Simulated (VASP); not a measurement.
Input of a VASP 6.6.1 run:

Contents of INCAR:

```
PREC = Accurate
ENCUT = 500
EDIFF = 1E-6
ISMEAR = 0
SIGMA = 0.2
LREAL = F
LASPH = T
NELM = 120
ALGO = Normal
ISIF = 2
LWAVE = F
LCHARG = T
GGA = PE
LELF = T
LVHAR = T
NBANDS = 26
GGA_COMPAT = F
```

Contents of KPOINTS:

```
Automatic mesh
0
Gamma
  4 4 2
```

The input POSCAR:

```
GaSe4
1.0
    2.6760011153     -3.5249335868      0.0000000000
    2.6760011153      3.5249335868      0.0000000000
    0.0000000000      0.0000000000      8.2472238705
Ga Se
1 4
Direct
    0.5000000000      0.5000000000      0.5000000000
    0.7573758819      0.2426241181      0.7076348089
    0.2426241181      0.7573758819      0.7076348089
    0.7573758819      0.2426241181      0.2923651911
    0.2426241181      0.7573758819      0.2923651911
```

Potentials or basis: VASP PAW PBE potentials, release 64 (Ga_d, Se).

Command:

```bash
$ cat potpaw_PBE.64/Ga_d/POTCAR potpaw_PBE.64/Se/POTCAR > POTCAR
$ mpirun -np 1 vasp_std > vasp.out
```

(1) Estimate the largest force.

(2) What does it give for the band gap on the k mesh?

(3) Predict the pressure.

Results:

(1) 0.028 eV/Å.

(2) zero (an odd number of electrons rules out a gap without spin polarisation).

(3) 0.0 GPa.

Caveat: the k points lie up to 0.38 Å⁻¹ apart, too coarse for converged energies and pressures of a metal; this functional lacks dispersion, which binds layers or chains, so the pressure and a relaxed spacing across them are unreliable; an odd number of electrons without spin polarisation forces a metal; a magnetic or distorted state may lie lower.

Timing: the PBE single point behind this (5 atoms in its input) took 27 s (wall time) on one MPI rank of Intel Xeon 8481C. The host was shared with other jobs.
